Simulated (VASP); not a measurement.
Wanted: the native input for a VASP 6.6.1 run.

* Task: relaxation of the atoms
* Functional: PBE
* Dispersion: D3(BJ)
* Potentials or basis: VASP PAW PBE potentials, release 64 (S, W_sv)
* Cutoff: 450 eV
* k mesh: 9 × 9 × 1
* Occupations: gaussian, width 0.05 eV
* Spin: no spin polarisation
* Dipole correction: yes
* Further INCAR settings: ALGO = Normal; EDIFF = 1e-07; NELMDL = -8; IBRION = 2; EDIFFG = -0.02; NSW = 80

The structure of WS2 lies in POSCAR:

```
WS2
1.0
    3.1537893005      0.0000000000      0.0000000000
   -1.5768946503      2.7312616524      0.0000000000
    0.0000000000      0.0000000000     30.2931115581
S W
6 3
Direct
    0.6666666667      0.3333333333      0.2475810379
    0.6666666667      0.3333333333      0.3515591199
    0.3333333333      0.6666666667      0.4480109590
    0.3333333333      0.6666666667      0.5519890410
    0.6666666667      0.3333333333      0.6484408801
    0.6666666667      0.3333333333      0.7524189621
    0.3333333333      0.6666666667      0.2995700789
    0.6666666667      0.3333333333      0.5000000000
    0.3333333333      0.6666666667      0.7004299211
```

These files were run (other wordings do the same):

INCAR

```
  PREC = Accurate
  ENCUT = 450
  EDIFF = 1E-7
  ISMEAR = 0
  SIGMA = 0.05
  LREAL = F
  LASPH = T
  NELM = 120
  ALGO = Normal
  ISIF = 2
  LWAVE = F
  LCHARG = F
  LDIPOL = T
  IDIPOL = 3
  DIPOL = 0.5 0.5 0.500
  GGA = PE
  IVDW = 12
  IBRION = 2
  NSW = 80
  EDIFFG = -0.02
  GGA_COMPAT = F
  NELMIN = 4
  NELMDL = -8
```

KPOINTS

```
regular mesh
0
Gamma
  9 9 1
```

Potentials or basis: VASP PAW PBE potentials, release 64 (S, W_sv).

Run with:

```console
$ cat potpaw_PBE.64/S/POTCAR potpaw_PBE.64/W_sv/POTCAR > POTCAR
$ mpirun -np 1 vasp_std > vasp.out
```

Results of the run:

The energy gained by relaxing is 0.0 meV/atom and the ionic steps are 4. The largest force after relaxing is 0.012 eV/Å. The band gap on the k mesh is 1.25 eV (least direct gap 1.86 eV) and the dispersion energy per atom is -0.392 eV.

Caveat: spin-orbit coupling is left out, which moves the levels of the heavy elements.

Wall time 7.4 min on 1 thread of Intel(R) Xeon(R) Platinum 8259CL CPU @ 2.50GHz (Skylake/Cascade Lake), on a shared host, peak memory 0.4 GiB.
